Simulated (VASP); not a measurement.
# ZnSe (F-43m) in VASP: single point with r2SCAN

Aim: the single point of ZnSe with r2SCAN.

Program: VASP 6.6.1. These are calculated values, not measurements. Logs are shortened: lines on timing, memory, paths and dates and some standing lists are left out, and cuts for length are marked.

## 1. The cell of the first run

The structure is cubic, space group F-43m (No. 216). Conventional cell: a = 5.668 Å, b = 5.668 Å, c = 5.668 Å, α = 90.00°, β = 90.00°, γ = 90.00°. Within 3.2 Å of Zn (site symmetry -43m) lie 4 Se at 2.45 Å. Se (site symmetry -43m) has 4 Zn at 2.45 Å within 3.2 Å.

## 2. Single point, r2SCAN

The input, POSCAR:

```
ZnSe
1.0
    0.0000000000      2.8338000000      2.8338000000
    2.8338000000      0.0000000000      2.8338000000
    2.8338000000      2.8338000000      0.0000000000
Zn Se
1 1
Direct
    0.0000000000      0.0000000000      0.0000000000
    0.2500000000      0.2500000000      0.2500000000
```

The input, INCAR.step1:

```
ALGO = Normal
EDIFF = 1E-5
ENCUT = 550
GGA = PE
GGA_COMPAT = False
ISMEAR = 0
LASPH = True
LCHARG = False
LREAL = False
LWAVE = True
NBANDS = 16
NELM = 120
PREC = Accurate
SIGMA = 0.01
```

The input, INCAR.step2:

```
ALGO = Normal
EDIFF = 1E-6
ENCUT = 550
GGA_COMPAT = False
ISIF = 2
ISMEAR = 0
ISTART = 1
LASPH = True
LCHARG = False
LMIXTAU = True
LREAL = False
LWAVE = False
METAGGA = R2SCAN
NBANDS = 16
NELM = 120
PREC = Accurate
SIGMA = 0.01
```

The input, KPOINTS:

```
k-points
0
Gamma
  4 4 4
```

Potentials or basis: VASP PAW PBE potentials, release 64 (Zn, Se).

Command:

```console
cat potpaw_PBE.64/Zn/POTCAR potpaw_PBE.64/Se/POTCAR > POTCAR
cp INCAR.step1 INCAR
mpirun -np 1 vasp_std > vasp.out
cp INCAR.step2 INCAR
mpirun -np 1 vasp_std > vasp.out
```

OUTCAR:

```text
EDIFF = 1E-6
   ENCUT = 550
   ISIF = 2
   ISMEAR = 0
   ISTART = 1
   LASPH = True
   LREAL = False
   METAGGA = R2SCAN
   NELM = 120
   PREC = Accurate

 ion  position               nearest neighbor table
   1  0.000  0.000  0.000-   2 2.45   2 2.45   2 2.45   2 2.45
   2  0.250  0.250  0.250-   1 2.45   1 2.45   1 2.45   1 2.45

  LATTYP: Found a face centered cubic cell.
 ALAT       =     5.6676000000

  Lattice vectors:

 A1 = (   0.0000000000,   2.8338000000,   2.8338000000)
 A2 = (   2.8338000000,   0.0000000000,   2.8338000000)
 A3 = (   2.8338000000,   2.8338000000,   0.0000000000)

Analysis of symmetry for initial positions (statically):
=====================================================================
 Subroutine PRICEL returns:
 Original cell was already a primitive cell.

 Routine SETGRP: Setting up the symmetry group for a
 face centered cubic supercell.

 Subroutine GETGRP returns: Found 24 space group operations
 (whereof 24 operations were pure point group operations)
 out of a pool of 48 trial point group operations.

The static configuration has the point symmetry T_d .

Analysis of symmetry for dynamics (positions and initial velocities):
=====================================================================
 Subroutine PRICEL returns:
 Original cell was already a primitive cell.

 Routine SETGRP: Setting up the symmetry group for a
 face centered cubic supercell.

 Subroutine GETGRP returns: Found 24 space group operations
 (whereof 24 operations were pure point group operations)
 out of a pool of 48 trial point group operations.

The dynamic configuration has the point symmetry T_d .

 Subroutine INISYM returns: Found 24 space group operations
 (whereof 24 operations are pure point group operations),
 and found     1 'primitive' translations

----------------------------------------------------------------------------------------

                                     Primitive cell

  volume of cell :      45.5132

  direct lattice vectors                    reciprocal lattice vectors
     0.000000000  2.833800000  2.833800000    -0.176441527  0.176441527  0.176441527
     2.833800000  0.000000000  2.833800000     0.176441527 -0.176441527  0.176441527
     2.833800000  2.833800000  0.000000000     0.176441527  0.176441527 -0.176441527

  length of vectors
     4.007598393  4.007598393  4.007598393     0.305605690  0.305605690  0.305605690

  position of ions in fractional coordinates (direct lattice)
     0.000000000  0.000000000  0.000000000
     0.250000000  0.250000000  0.250000000

  ion indices of the primitive-cell ions
   primitive index   ion index
                 1           1
                 2           2

----------------------------------------------------------------------------------------

 KPOINTS: k-points

Automatic generation of k-mesh.
 Grid dimensions read from file:
 generate k-points for:    4    4    4

 Generating k-lattice:

  Cartesian coordinates                     Fractional coordinates (reciprocal lattice)
    -0.044110382  0.044110382  0.044110382     0.250000000  0.000000000  0.000000000
     0.044110382 -0.044110382  0.044110382     0.000000000  0.250000000  0.000000000
     0.044110382  0.044110382 -0.044110382     0.000000000  0.000000000  0.250000000

  Length of vectors
     0.076401422  0.076401422  0.076401422

  Shift w.r.t. Gamma in fractional coordinates (k-lattice)
     0.000000000  0.000000000  0.000000000

 Subroutine IBZKPT returns following result:
 ===========================================

 Found      8 irreducible k-points:

 Following reciprocal coordinates:
            Coordinates               Weight
  0.000000  0.000000  0.000000      1.000000
  0.250000  0.000000  0.000000      8.000000
  0.500000  0.000000  0.000000      4.000000
  0.250000  0.250000  0.000000      6.000000
  0.500000  0.250000  0.000000     24.000000
 -0.250000  0.250000  0.000000     12.000000
  0.500000  0.500000  0.000000      3.000000
 -0.250000  0.500000  0.250000      6.000000
   k-points           NKPTS =      8   k-points in BZ     NKDIM =      8   number of bands    NBANDS=     16
   number of dos      NEDOS =    301   number of ions     NIONS =      2
   total plane-waves  NPLWV =  32768
   dimension x,y,z NGX =    32 NGY =   32 NGZ =   32
   dimension x,y,z NGXF=    64 NGYF=   64 NGZF=   64
   ions per type =               1   1
   NGX,Y,Z   is equivalent  to a cutoff of  13.27, 13.27, 13.27 a.u.
   NGXF,Y,Z  is equivalent  to a cutoff of  26.55, 26.55, 26.55 a.u.
 SYSTEM =  unknown system
   PREC   = accura    normal or accurate (medium, high low for compatibility)
   ISTART =      1    job   : 0-new  1-cont  2-samecut
   ICHARG =      0    charge: 1-file 2-atom 10-const
   ISPIN  =      1    spin polarized calculation?
   LNONCOLLINEAR =      F non collinear calculations
   LSORBIT =      F    spin-orbit coupling
   LASPH  =      T    aspherical Exc in radial PAW
   ENCUT  =  550.0 eV  40.42 Ry    6.36 a.u.   7.66  7.66  7.66*2*pi/ulx,y,z
   NELM   =    120;   NELMIN=  2; NELMDL=  0     # of ELM steps
   EDIFF  = 0.1E-05   stopping-criterion for ELM
   LREAL  =      F    real-space projection
   EDIFFG = 0.1E-04   stopping-criterion for IOM
   NSW    =      0    number of steps for IOM
   IBRION =     -1    ionic relax: 0-MD 1-quasi-New 2-CG
   NFREE  =      0    steps in history (QN), initial steepest desc. (CG)
   ISIF   =      2    stress and relaxation
   ISYM   =      2    0-nonsym 1-usesym 2-fastsym
   POTIM  = 0.5000    time-step for ionic-motion
   TEBEG  =    0.0;   TEEND  =   0.0 temperature during run
   PSTRESS=    0.0 pullay stress
   NELECT =      18.0000    total number of electrons
   NUPDOWN=      -1.0000    fix difference up-down
   EMIN   =  10.00;   EMAX   =-10.00  energy-range for DOS
   EFERMI =   0.00;   METHOD = LEGACY
   ISMEAR =     0;   SIGMA  =   0.01  broadening in eV -4-tet -1-fermi 0-gaus
   EFERMI_NEDOS =   21; number of points for ismear=-14 and -15
   IALGO  =     38    algorithm
   IMIX   =      4    mixing-type and parameters
     AMIX     =   0.40;   BMIX     =  1.00
     AMIX_MAG =   1.60;   BMIX_MAG =  1.00
  volume/ion in A,a.u.               =      22.76       153.57
  Fermi-wavevector in a.u.,A,eV,Ry     =   1.201673  2.270834 19.647073  1.444019
  Thomas-Fermi vector in A             =   2.337476
   LORBIT       =      0    0 simple, 1 ext, 2 COOP (PROOUT), +10 PAW based schemes
   METAGGA = R2SCAN    functional components
   LHFCALC =     F    Hartree Fock is set to
   AEXX    =    0.0000 exact exchange contribution
   IVDW    =     0    specifies the selected vdW correction
   LEPSILON=     F    determine dielectric tensor
   LRPA    =     F    only Hartree local field effects (RPA)
 non-spin polarized calculation
 Gauss-broadening in eV      SIGMA  =   0.01
  energy-cutoff  :      550.00
  volume of cell :       45.51
 maximum number of plane-waves:      1363
 NGX is ok and might be reduce to    32

 number of electron      17.9999991 magnetization

 Free energy of the ion-electron system (eV)
  ---------------------------------------------------
  ext. energy  EPLUGINS =         0.00000000
  ---------------------------------------------------
  free energy    TOTEN  =       -24.85163274 eV

  energy without entropy =      -24.85163274  energy(sigma->0) =      -24.85163274

 E-fermi :   1.4133     XC(G=0):  -9.9099

 val. band max:        1.3235664244   @ k =   0.0000   0.0000   0.0000
 cond. band min:       3.1805545409   @ k =   0.0000   0.0000   0.0000
 fundamental gap:      1.8569881165
 Fermi energy:         1.4132831422

 k-point     1 :       0.0000    0.0000    0.0000
  band No.  band energies     occupation
      1     -12.3843      2.00000
      2      -5.3955      2.00000
      3      -5.3955      2.00000
      4      -5.3955      2.00000
      5      -4.9897      2.00000
      6      -4.9897      2.00000
[... 8 lines left out ...]
     15      13.3370      0.00000
     16      13.3370      0.00000

 k-point     2 :       0.2500    0.0000    0.0000
  band No.  band energies     occupation
      1     -12.0090      2.00000
      2      -5.3416      2.00000
      3      -5.3416      2.00000
      4      -5.3231      2.00000
      5      -4.9897      2.00000
      6      -4.9897      2.00000
[... 8 lines left out ...]
     15      12.3118      0.00000
     16      12.6227      0.00000

 k-point     3 :       0.5000    0.0000    0.0000
  band No.  band energies     occupation
      1     -11.5667      2.00000
      2      -5.3003      2.00000
      3      -5.3003      2.00000
      4      -4.9724      2.00000
      5      -4.9724      2.00000
      6      -4.8344      2.00000
[... 8 lines left out ...]
     15      15.1242      0.00000
     16      15.1242      0.00000

 k-point     4 :       0.2500    0.2500    0.0000
  band No.  band energies     occupation
      1     -11.8828      2.00000
      2      -5.3950      2.00000
      3      -5.2791      2.00000
      4      -5.2791      2.00000
      5      -5.0156      2.00000
      6      -4.9647      2.00000
[... 8 lines left out ...]
     15      14.2418      0.00000
     16      15.8471      0.00000

 k-point     5 :       0.5000    0.2500    0.0000
  band No.  band energies     occupation
      1     -11.4365      2.00000
      2      -5.2970      2.00000
      3      -5.2158      2.00000
      4      -5.0996      2.00000
      5      -4.9625      2.00000
      6      -4.8512      2.00000
[... 8 lines left out ...]
     15      15.2809      0.00000
     16      16.1931      0.00000

 k-point     6 :      -0.2500    0.2500    0.0000
  band No.  band energies     occupation
      1     -11.5864      2.00000
      2      -5.2859      2.00000
      3      -5.2717      2.00000
      4      -5.1143      2.00000
      5      -5.0018      2.00000
      6      -4.9438      2.00000
[... 8 lines left out ...]
     15      14.0708      0.00000
     16      16.1667      0.00000

 k-point     7 :       0.5000    0.5000    0.0000
  band No.  band energies     occupation
      1     -11.2883      2.00000
      2      -5.3347      2.00000
      3      -5.1295      2.00000
      4      -5.1295      2.00000
      5      -4.9397      2.00000
      6      -4.8101      2.00000
[... 8 lines left out ...]
     15      15.9035      0.00000
     16      16.4257      0.00000

 k-point     8 :      -0.2500    0.5000    0.2500
  band No.  band energies     occupation
      1     -11.2831      2.00000
      2      -5.2623      2.00000
      3      -5.1739      2.00000
      4      -5.0267      2.00000
      5      -5.0226      2.00000
      6      -4.6895      2.00000
[... 8 lines left out ...]
     15      15.7739      0.00000
     16      16.2322      0.00000

------------------------ aborting loop because EDIFF is reached ----------------------------------------

  FORCE on cell =-STRESS in cart. coord.  units (eV):
  Direction    XX          YY          ZZ          XY          YZ          ZX
  --------------------------------------------------------------------------------------
  -------------------------------------------------------------------------------------
  Total        0.0946000      0.0946000      0.0946000      0.0000000      0.0000000      0.0000000
  in kB        3.3301529      3.3301529      3.3301529      0.0000000      0.0000000      0.0000000
  external PRESSURE =       3.3301529 kB  Pullay stress =       0.0000000 kB

 VOLUME and BASIS-vectors are now :
 -----------------------------------------------------------------------------
  energy-cutoff  :      550.00
  volume of cell :       45.51
      direct lattice vectors                 reciprocal lattice vectors
     0.000000000  2.833800000  2.833800000    -0.176441527  0.176441527  0.176441527
     2.833800000  0.000000000  2.833800000     0.176441527 -0.176441527  0.176441527
     2.833800000  2.833800000  0.000000000     0.176441527  0.176441527 -0.176441527

 POSITION                                       TOTAL-FORCE (eV/Angst)
 -----------------------------------------------------------------------------------
      0.00000      0.00000      0.00000        -0.000000      0.000000      0.000000
      1.41690      1.41690      1.41690         0.000000     -0.000000     -0.000000
 -----------------------------------------------------------------------------------
    total drift:                                0.000000      0.000000      0.000000

  FREE ENERGIE OF THE ION-ELECTRON SYSTEM (eV)
  ---------------------------------------------------
  free  energy   TOTEN  =       -24.8516327398 eV

  energy  without entropy=      -24.8516327398  energy(sigma->0) =      -24.85163274
```

Wall time 34 s (1 thread of Intel Xeon 8481C, shared host); peak memory 0.19 GiB.

What came out:

```yaml
Free_energy: -24.8516 eV
Pressure: 0.3 GPa
Band_gap_on_the_k_mesh: 1.86 eV
```

Caveat: the k points lie up to 0.48 Å⁻¹ apart; the PAW data sets were made with another functional, which shifts forces and pressure a little. r2SCAN opens gaps a little over a GGA but as a rule still falls short of measured ones.
